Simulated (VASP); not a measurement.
# CsI (Fm-3m) in VASP: settings compared, part 3 of 3

VASP 6.6.1. The steps go on from the part before.

## 4. Single point, LDA

This run uses another cell than the first one, of 67.29 Å³/atom.

Input file INCAR:

```
ALGO = Normal ; EDIFF = 1E-6
ENCUT = 500 ; GGA = CA
GGA_COMPAT = False ; ISIF = 2
ISMEAR = 0 ; LASPH = True
LCHARG = True ; LELF = True
LREAL = False ; LVHAR = True
LWAVE = False ; NBANDS = 15
NELM = 120 ; PREC = Accurate
SIGMA = 0.1
```

Input file KPOINTS:

```
k-points
0
Gamma
  4 4 4
```

Input file POSCAR:

```
CsI
1.0
    0.0000000000      4.0674562382      4.0674562382
    4.0674562382      0.0000000000      4.0674562382
    4.0674562382      4.0674562382      0.0000000000
Cs I
1 1
Direct
    0.0000000000      0.0000000000      0.0000000000
    0.5000000000      0.5000000000      0.5000000000
```

Potentials or basis: VASP PAW LDA potentials, release 64 (Cs_sv, I).

Started as:

```
$ cat potpaw_LDA.64/Cs_sv/POTCAR potpaw_LDA.64/I/POTCAR > POTCAR
$ mpirun -np 1 vasp_std > vasp.out
```

OUTCAR:

```text
EDIFF = 1E-6
   ENCUT = 500
   GGA = CA
   ISIF = 2
   ISMEAR = 0
   LASPH = True
   LREAL = False
   NELM = 120
   PREC = Accurate

 ion  position               nearest neighbor table
   1  0.000  0.000  0.000-
   2  0.500  0.500  0.500-

  LATTYP: Found a face centered cubic cell.
 ALAT       =     8.1349124764

  Lattice vectors:

 A1 = (   0.0000000000,   4.0674562382,   4.0674562382)
 A2 = (   4.0674562382,   0.0000000000,   4.0674562382)
 A3 = (   4.0674562382,   4.0674562382,   0.0000000000)

Analysis of symmetry for initial positions (statically):
=====================================================================
 Subroutine PRICEL returns:
 Original cell was already a primitive cell.

 Routine SETGRP: Setting up the symmetry group for a
 face centered cubic supercell.

 Subroutine GETGRP returns: Found 48 space group operations
 (whereof 48 operations were pure point group operations)
 out of a pool of 48 trial point group operations.

The static configuration has the point symmetry O_h .

Analysis of symmetry for dynamics (positions and initial velocities):
=====================================================================
 Subroutine PRICEL returns:
 Original cell was already a primitive cell.

 Routine SETGRP: Setting up the symmetry group for a
 face centered cubic supercell.

 Subroutine GETGRP returns: Found 48 space group operations
 (whereof 48 operations were pure point group operations)
 out of a pool of 48 trial point group operations.

The dynamic configuration has the point symmetry O_h .

 Subroutine INISYM returns: Found 48 space group operations
 (whereof 48 operations are pure point group operations),
 and found     1 'primitive' translations

----------------------------------------------------------------------------------------

                                     Primitive cell

  volume of cell :     134.5856

  direct lattice vectors                    reciprocal lattice vectors
     0.000000000  4.067456238  4.067456238    -0.122926953  0.122926953  0.122926953
     4.067456238  0.000000000  4.067456238     0.122926953 -0.122926953  0.122926953
     4.067456238  4.067456238  0.000000000     0.122926953  0.122926953 -0.122926953

  length of vectors
     5.752251776  5.752251776  5.752251776     0.212915727  0.212915727  0.212915727

  position of ions in fractional coordinates (direct lattice)
     0.000000000  0.000000000  0.000000000
     0.500000000  0.500000000  0.500000000

  ion indices of the primitive-cell ions
   primitive index   ion index
                 1           1
                 2           2

----------------------------------------------------------------------------------------

 KPOINTS: k-points

Automatic generation of k-mesh.
 Grid dimensions read from file:
 generate k-points for:    4    4    4

 Generating k-lattice:

  Cartesian coordinates                     Fractional coordinates (reciprocal lattice)
    -0.030731738  0.030731738  0.030731738     0.250000000  0.000000000  0.000000000
     0.030731738 -0.030731738  0.030731738     0.000000000  0.250000000  0.000000000
     0.030731738  0.030731738 -0.030731738     0.000000000  0.000000000  0.250000000

  Length of vectors
     0.053228932  0.053228932  0.053228932

  Shift w.r.t. Gamma in fractional coordinates (k-lattice)
     0.000000000  0.000000000  0.000000000

 Subroutine IBZKPT returns following result:
 ===========================================

 Found      8 irreducible k-points:

 Following reciprocal coordinates:
            Coordinates               Weight
  0.000000  0.000000  0.000000      1.000000
  0.250000  0.000000  0.000000      8.000000
  0.500000  0.000000  0.000000      4.000000
  0.250000  0.250000  0.000000      6.000000
  0.500000  0.250000  0.000000     24.000000
 -0.250000  0.250000  0.000000     12.000000
  0.500000  0.500000  0.000000      3.000000
 -0.250000  0.500000  0.250000      6.000000
   k-points           NKPTS =      8   k-points in BZ     NKDIM =      8   number of bands    NBANDS=     15
   number of dos      NEDOS =    301   number of ions     NIONS =      2
   total plane-waves  NPLWV =  74088
   dimension x,y,z NGX =    42 NGY =   42 NGZ =   42
   dimension x,y,z NGXF=    84 NGYF=   84 NGZF=   84
   ions per type =               1   1
   NGX,Y,Z   is equivalent  to a cutoff of  12.14, 12.14, 12.14 a.u.
   NGXF,Y,Z  is equivalent  to a cutoff of  24.28, 24.28, 24.28 a.u.
 SYSTEM =  unknown system
   PREC   = accura    normal or accurate (medium, high low for compatibility)
   ISTART =      0    job   : 0-new  1-cont  2-samecut
   ICHARG =      2    charge: 1-file 2-atom 10-const
   ISPIN  =      1    spin polarized calculation?
   LNONCOLLINEAR =      F non collinear calculations
   LSORBIT =      F    spin-orbit coupling
   LASPH  =      T    aspherical Exc in radial PAW
   ENCUT  =  500.0 eV  36.75 Ry    6.06 a.u.  10.49 10.49 10.49*2*pi/ulx,y,z
   NELM   =    120;   NELMIN=  2; NELMDL= -5     # of ELM steps
   EDIFF  = 0.1E-05   stopping-criterion for ELM
   LREAL  =      F    real-space projection
   EDIFFG = 0.1E-04   stopping-criterion for IOM
   NSW    =      0    number of steps for IOM
   IBRION =     -1    ionic relax: 0-MD 1-quasi-New 2-CG
   NFREE  =      0    steps in history (QN), initial steepest desc. (CG)
   ISIF   =      2    stress and relaxation
   ISYM   =      2    0-nonsym 1-usesym 2-fastsym
   POTIM  = 0.5000    time-step for ionic-motion
   TEBEG  =    0.0;   TEEND  =   0.0 temperature during run
   PSTRESS=    0.0 pullay stress
   NELECT =      16.0000    total number of electrons
   NUPDOWN=      -1.0000    fix difference up-down
   EMIN   =  10.00;   EMAX   =-10.00  energy-range for DOS
   EFERMI =   0.00;   METHOD = LEGACY
   ISMEAR =     0;   SIGMA  =   0.10  broadening in eV -4-tet -1-fermi 0-gaus
   EFERMI_NEDOS =   21; number of points for ismear=-14 and -15
   IALGO  =     38    algorithm
   IMIX   =      4    mixing-type and parameters
     AMIX     =   0.40;   BMIX     =  1.00
     AMIX_MAG =   1.60;   BMIX_MAG =  1.00
  volume/ion in A,a.u.               =      67.29       454.11
  Fermi-wavevector in a.u.,A,eV,Ry     =   0.804974  1.521181  8.816349  0.647983
  Thomas-Fermi vector in A             =   1.913132
   LORBIT       =      0    0 simple, 1 ext, 2 COOP (PROOUT), +10 PAW based schemes
   GGA     = CA    functional components
   LHFCALC =     F    Hartree Fock is set to
   AEXX    =    0.0000 exact exchange contribution
   IVDW    =     0    specifies the selected vdW correction
   LEPSILON=     F    determine dielectric tensor
   LRPA    =     F    only Hartree local field effects (RPA)
 non-spin polarized calculation
 Gauss-broadening in eV      SIGMA  =   0.10
  energy-cutoff  :      500.00
  volume of cell :      134.59
 maximum number of plane-waves:      3479
 NGX is ok and might be reduce to    42
   NGX = 21   NGY = 21   NGZ = 21

 number of electron      15.9999997 magnetization

 Free energy of the ion-electron system (eV)
  ---------------------------------------------------
  ext. energy  EPLUGINS =         0.00000000
  ---------------------------------------------------
  free energy    TOTEN  =        -5.89988550 eV

  energy without entropy =       -5.89988550  energy(sigma->0) =       -5.89988550

 E-fermi :  -0.9415     XC(G=0):  -6.6512

 val. band max:       -1.4231648498   @ k =   0.0000   0.0000   0.0000
 cond. band min:       1.9050788285   @ k =   0.0000   0.0000   0.0000
 fundamental gap:      3.3282436783
 Fermi energy:        -0.9415009152

 k-point     1 :       0.0000    0.0000    0.0000
  band No.  band energies     occupation
      1     -21.5904      2.00000
      2     -11.5872      2.00000
      3      -8.3683      2.00000
      4      -8.3683      2.00000
      5      -8.3683      2.00000
      6      -1.4232      2.00000
      7      -1.4232      2.00000
      8      -1.4232      2.00000
      9       1.9051      0.00000
     10       4.0278      0.00000
     11       4.0278      0.00000
     12       4.0278      0.00000
     13       4.5519      0.00000
     14       4.5519      0.00000
[... 113 lines left out ...]
      2     -11.5753      2.00000
      3      -8.4394      2.00000
      4      -8.4394      2.00000
      5      -8.3629      2.00000
      6      -1.7629      2.00000
      7      -1.6446      2.00000
      8      -1.6446      2.00000
      9       3.9688      0.00000
     10       3.9688      0.00000
     11       4.6586      0.00000
     12       4.8168      0.00000
     13       6.3950      0.00000
     14       6.4827      0.00000
     15       6.8357      0.00000

------------------------ aborting loop because EDIFF is reached ----------------------------------------

  FORCE on cell =-STRESS in cart. coord.  units (eV):
  Direction    XX          YY          ZZ          XY          YZ          ZX
  --------------------------------------------------------------------------------------
  -------------------------------------------------------------------------------------
  Total       -1.4503644     -1.4503644     -1.4503644      0.0000000     -0.0000000     -0.0000000
  in kB      -17.2658933    -17.2658933    -17.2658933      0.0000000     -0.0000000     -0.0000000
  external PRESSURE =     -17.2658933 kB  Pullay stress =       0.0000000 kB

 VOLUME and BASIS-vectors are now :
 -----------------------------------------------------------------------------
  energy-cutoff  :      500.00
  volume of cell :      134.59
      direct lattice vectors                 reciprocal lattice vectors
     0.000000000  4.067456238  4.067456238    -0.122926953  0.122926953  0.122926953
     4.067456238  0.000000000  4.067456238     0.122926953 -0.122926953  0.122926953
     4.067456238  4.067456238  0.000000000     0.122926953  0.122926953 -0.122926953

 POSITION                                       TOTAL-FORCE (eV/Angst)
 -----------------------------------------------------------------------------------
      0.00000      0.00000      0.00000        -0.000000     -0.000000     -0.000000
      4.06746      4.06746      4.06746         0.000000      0.000000      0.000000
 -----------------------------------------------------------------------------------
    total drift:                               -0.000000     -0.000000     -0.000000

  FREE ENERGIE OF THE ION-ELECTRON SYSTEM (eV)
  ---------------------------------------------------
  free  energy   TOTEN  =        -5.8998855008 eV

  energy  without entropy=       -5.8998855008  energy(sigma->0) =       -5.89988550
```

OSZICAR:

```text
N       E                     dE             d eps       ncg     rms          rms(c)
DAV:   1     0.888851258203E+02    0.88885E+02   -0.55253E+03   240   0.817E+02
DAV:   2     0.307969136536E+01   -0.85805E+02   -0.79035E+02   333   0.132E+02
DAV:   3    -0.595413778460E+01   -0.90338E+01   -0.90004E+01   317   0.478E+01
DAV:   4    -0.610699757966E+01   -0.15286E+00   -0.15284E+00   298   0.771E+00
DAV:   5    -0.610936810596E+01   -0.23705E-02   -0.23705E-02   324   0.961E-01    0.155E+00
DAV:   6    -0.593361968909E+01    0.17575E+00   -0.17646E-01   282   0.159E+00    0.107E+00
DAV:   7    -0.589727901687E+01    0.36341E-01   -0.10463E-01   289   0.124E+00    0.583E-01
DAV:   8    -0.589964690082E+01   -0.23679E-02   -0.82509E-03   261   0.435E-01    0.680E-02
DAV:   9    -0.589987491210E+01   -0.22801E-03   -0.12788E-03   282   0.147E-01    0.666E-02
DAV:  10    -0.589989586898E+01   -0.20957E-04   -0.10225E-04   261   0.532E-02    0.262E-02
DAV:  11    -0.589988383103E+01    0.12038E-04   -0.56041E-05   310   0.286E-02    0.768E-03
DAV:  12    -0.589988541663E+01   -0.15856E-05   -0.32152E-06   246   0.923E-03    0.281E-03
DAV:  13    -0.589988550082E+01   -0.84185E-07   -0.26283E-07   211   0.222E-03
   1 F= -.58998855E+01 E0= -.58998855E+01  d E =-.223445E-12
```

stdout:

```text
POSCAR found type information on POSCAR CsI
 POSCAR found :  2 types and       2 ions
 scaLAPACK will be used
 LDA part: xc-table for (Slater(with rela. corr.)+CA(PZ))
 , standard interpolation
 POSCAR, INCAR and KPOINTS ok, starting setup
 FFT: planning ... GRIDC
 FFT: planning ... GRID_SOFT
 FFT: planning ... GRID
 WAVECAR not read
 entering main loop
```

It took 14 s on 1 thread of Intel Xeon Platinum 8488C (Sapphire Rapids), shared host; peak memory 0.2 GiB.

What came out:

```
Free energy            : -5.8999 eV
Pressure               : -1.7 GPa
Band gap on the k mesh : 3.33 eV
```

Levels at points of the mesh, in eV from the valence-band top:
| k point | band 5 | band 6 | band 7 | band 8 | band 9 | band 10 | band 11 | band 12 |
| --- | --- | --- | --- | --- | --- | --- | --- | --- |
| (0.00, 0.00, 0.00) | -6.95 | 0.00 | 0.00 | 0.00 | 3.33 | 5.45 | 5.45 | 5.45 |
| (0.50, 0.00, 0.00) | -6.93 | -0.66 | -0.25 | -0.25 | 5.33 | 5.78 | 6.89 | 6.89 |
| (0.50, 0.50, 0.00) | -6.99 | -0.30 | -0.10 | -0.10 | 4.35 | 5.24 | 6.67 | 6.80 |

Caveat: spin-orbit coupling is left out, which moves the levels of the heavy elements.
